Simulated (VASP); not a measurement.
# S (Pm-3m) in VASP: further runs, part 2 of 2

VASP 6.6.1.

### 3 Single point, LDA

This run uses another cell than the first one, of 14.34 Å³/atom.

INCAR

```
PREC     = Accurate       # precision mode
ENCUT    = 500            # plane-wave cutoff, eV
EDIFF    = 1E-6           # SCF threshold, eV
ISMEAR   = -1             # smearing method
SIGMA    = 0.05           # smearing width, eV
LREAL    = False          # projectors in reciprocal space
LASPH    = True           # aspherical terms in the spheres
NELM     = 120            # most SCF steps
ALGO     = Normal         # electronic algorithm
ISIF     = 2              # what is computed and relaxed
LWAVE    = False          # write WAVECAR
LCHARG   = False          # write CHGCAR
GGA      = CA             # functional
NBANDS   = 9              # bands
GGA_COMPAT= False
```

KPOINTS

```
Automatic mesh
0
Gamma
  15 15 15
```

POSCAR

```
S
1.0
    2.4296586216      0.0000000000      0.0000000000
    0.0000000000      2.4296586216      0.0000000000
    0.0000000000      0.0000000000      2.4296586216
S
1
Direct
    0.0000000000      0.0000000000      0.0000000000
```

Potentials or basis: VASP PAW LDA potentials, release 64 (S).

Command:

```sh
cat potpaw_LDA.64/S/POTCAR > POTCAR
mpirun -np 1 vasp_std > vasp.out
```

OUTCAR:

```text
PREC = Accurate
   ENCUT = 500
   EDIFF = 1E-6
   ISMEAR = -1
   LREAL = False
   LASPH = True
   NELM = 120
   ISIF = 2
   GGA = CA

 ion  position               nearest neighbor table
   1  0.000  0.000  0.000-

  LATTYP: Found a simple cubic cell.
 ALAT       =     2.4296586216

  Lattice vectors:

 A1 = (   2.4296586216,   0.0000000000,   0.0000000000)
 A2 = (   0.0000000000,   2.4296586216,   0.0000000000)
 A3 = (   0.0000000000,   0.0000000000,   2.4296586216)

Analysis of symmetry for initial positions (statically):
=====================================================================
 Subroutine PRICEL returns:
 Original cell was already a primitive cell.

 Routine SETGRP: Setting up the symmetry group for a
 simple cubic supercell.

 Subroutine GETGRP returns: Found 48 space group operations
 (whereof 48 operations were pure point group operations)
 out of a pool of 48 trial point group operations.

The static configuration has the point symmetry O_h .

[... 161 lines left out ...]
 cond. band min:       9.9088796266   @ k =   0.3333   0.3333   0.2000
 fundamental gap:      0.0911785462
 Fermi energy:         9.8501750172

 k-point     1 :       0.0000    0.0000    0.0000
  band No.  band energies     occupation
      1      -9.2434      2.00000
      2      11.5429      0.00000
      3      11.5429      0.00000
      4      11.5429      0.00000
      5      16.3896      0.00000
      6      16.3896      0.00000
      7      21.2080      0.00000
      8      33.1006      0.00000
      9      33.1006      0.00000
[... 265 lines left out ...]
 k-point    24 :       0.3333    0.2000    0.0000
  band No.  band energies     occupation
      1      -6.2080      2.00000
      2       3.0283      2.00000
      3       8.0350      2.00000
      4      13.4880      0.00000
      5      18.9014      0.00000
      6      20.8765      0.00000
      7      26.1731      0.00000
      8      26.8085      0.00000
      9      29.4626      0.00000

 [... further k-points ...]

------------------------ aborting loop because EDIFF is reached ----------------------------------------

  FORCE on cell =-STRESS in cart. coord.  units (eV):
  Direction    XX          YY          ZZ          XY          YZ          ZX
  --------------------------------------------------------------------------------------
  -------------------------------------------------------------------------------------
  Total        1.3410767      1.3410767      1.3410767     -0.0000000      0.0000000      0.0000000
  in kB      149.8057290    149.8057290    149.8057290     -0.0000000      0.0000000      0.0000000
  external PRESSURE =     149.8057290 kB  Pullay stress =       0.0000000 kB

 VOLUME and BASIS-vectors are now :
 -----------------------------------------------------------------------------
  energy-cutoff  :      500.00
  volume of cell :       14.34
      direct lattice vectors                 reciprocal lattice vectors
     2.429658622  0.000000000  0.000000000     0.411580455  0.000000000  0.000000000
     0.000000000  2.429658622  0.000000000     0.000000000  0.411580455  0.000000000
     0.000000000  0.000000000  2.429658622     0.000000000  0.000000000  0.411580455

 POSITION                                       TOTAL-FORCE (eV/Angst)
 -----------------------------------------------------------------------------------
      0.00000      0.00000      0.00000         0.000000      0.000000      0.000000
 -----------------------------------------------------------------------------------
    total drift:                                0.000000      0.000000      0.000000

  FREE ENERGIE OF THE ION-ELECTRON SYSTEM (eV)
  ---------------------------------------------------
  free  energy   TOTEN  =        -4.2458215575 eV

  energy  without entropy=       -4.2436222177  energy(sigma->0) =       -4.24472189
```

Run time: 4.7 s. Hardware: 1 thread of Intel Xeon 8481C, shared host; peak memory 0.12 GiB.

Results:

```
Free energy            : -4.2458 eV
Pressure               : 15.0 GPa
Band gap on the k mesh : zero (bands 3 and 4 overlap by 8.15 eV)
```

Caveat: the cell stands under pressure.

### 4 Single point, LDA

This run uses another cell than the first one, of 14.35 Å³/atom.

INCAR

```
ALGO = Normal
EDIFF = 1E-6
ENCUT = 500
GGA = CA
GGA_COMPAT = F
ISIF = 2
ISMEAR = -1
LASPH = T
LCHARG = T
LELF = T
LREAL = F
LVHAR = T
LWAVE = F
NBANDS = 9
NELM = 120
PREC = Accurate
SIGMA = 0.05
```

KPOINTS

```
k-points
0
Gamma
  15 15 15
```

POSCAR

```
S
1.0
    2.4299928601      0.0000000000      0.0000000000
    0.0000000000      2.4299928601      0.0000000000
    0.0000000000      0.0000000000      2.4299928601
S
1
Direct
    0.0000000000      0.0000000000      0.0000000000
```

Command:

```sh
cat potpaw_LDA.64/S/POTCAR > POTCAR
mpirun -np 1 vasp_std > vasp.out
```

Run time: 5.9 s. Hardware: 1 thread of Intel Xeon 8481C, shared host; peak memory 0.12 GiB.

It converged, with:

| Item | Value |
| --- | --- |
| Free energy | -4.2464 eV |
| Pressure | 14.9 GPa |
| Band gap on the k mesh | zero (bands 3 and 4 overlap by 8.15 eV) |

Levels at points of the mesh, in eV from the Fermi level:
```csv
k point,band 1,band 2,band 3,band 4,band 5,band 6,band 7
"(0.00, 0.00, 0.00)",-19.09,1.69,1.69,1.69,6.54,6.54,11.35
```

Caveat: the cell stands under pressure.

### 5 Relaxation of cell and atoms, LDA, target pressure 15 GPa, at which the enthalpy is minimised

This run uses another cell than the first one, of 14.34 Å³/atom.

INCAR

```
SYSTEM = S
PREC = Accurate ; ENCUT = 500
EDIFF = 1E-7 ; ISMEAR = -1
SIGMA = 0.05 ; LREAL = .False.
LASPH = .True. ; NELM = 120
ALGO = Normal ; ISIF = 3
LWAVE = .False. ; LCHARG = .False.
IBRION = 2 ; NSW = 32
EDIFFG = -0.005 ; PSTRESS = 150.0
GGA_COMPAT = .False. ; NELMIN = 4
```

KPOINTS

```
Automatic mesh
0
Gamma
  15 15 15
  0 0 0
```

POSCAR

```
S
1.0
    2.4296586216      0.0000000000      0.0000000000
    0.0000000000      2.4296586216      0.0000000000
    0.0000000000      0.0000000000      2.4296586216
S
1
Direct
    0.0000000000      0.0000000000      0.0000000000
```

Command:

```sh
cat potpaw_LDA.64/S/POTCAR > POTCAR
mpirun -np 1 vasp_std > vasp.out
```

Wall time 10 s (1 thread of Intel Xeon 8481C, shared host); peak memory 0.11 GiB.

Results (log left out):

* Free energy: -4.2458 eV
* Pressure after relaxing: 15.0 GPa
* Band gap on the k mesh: zero (bands 3 and 4 overlap by 8.15 eV)

Final structure:
```
CELL_PARAMETERS angstrom
2.42966 0.00000 0.00000
0.00000 2.42966 0.00000
0.00000 0.00000 2.42966
ATOMIC_POSITIONS crystal
S 0.00000 0.00000 0.00000
```

Levels at points of the mesh, in eV from the Fermi level:
| k point | band 1 | band 2 | band 3 | band 4 | band 5 | band 6 |
| --- | --- | --- | --- | --- | --- | --- |
| (0.00, 0.00, 0.00) | -19.09 | 1.69 | 1.69 | 1.69 | 6.54 | 6.54 |

Caveat: the cell is relaxed towards a set pressure, so the run minimises the enthalpy, not the energy.

### 6 Summary

| task | cell | gap on the mesh (eV) | pressure (GPa) |
| --- | --- | --- | --- |
| relaxation of cell and atoms | relaxed to 15 GPa from a = 2.404 Å, 1 atom | none | 15.0 |
| single point | a = 2.430 Å, 1 atom | none | 14.9 |
| relaxation of cell and atoms | relaxed to 15 GPa from a = 2.430 Å, 1 atom | none | 15.0 |

Alike in all rows: level LDA; potentials or basis VASP PAW LDA potentials, release 64 (S); no spin polarisation; k mesh 15 × 15 × 15; cutoff (eV) 500; smearing fermi-dirac 0.05 eV.

Caveats: the cell is relaxed towards a set pressure, so the run minimises the enthalpy, not the energy (at least some runs); the cell stands under pressure (at least some runs).

Total energies depend on the potentials used, so only differences within one code and one set of settings carry meaning.

The gap in the log of VASP goes by the Fermi energy; the results here count the filled bands.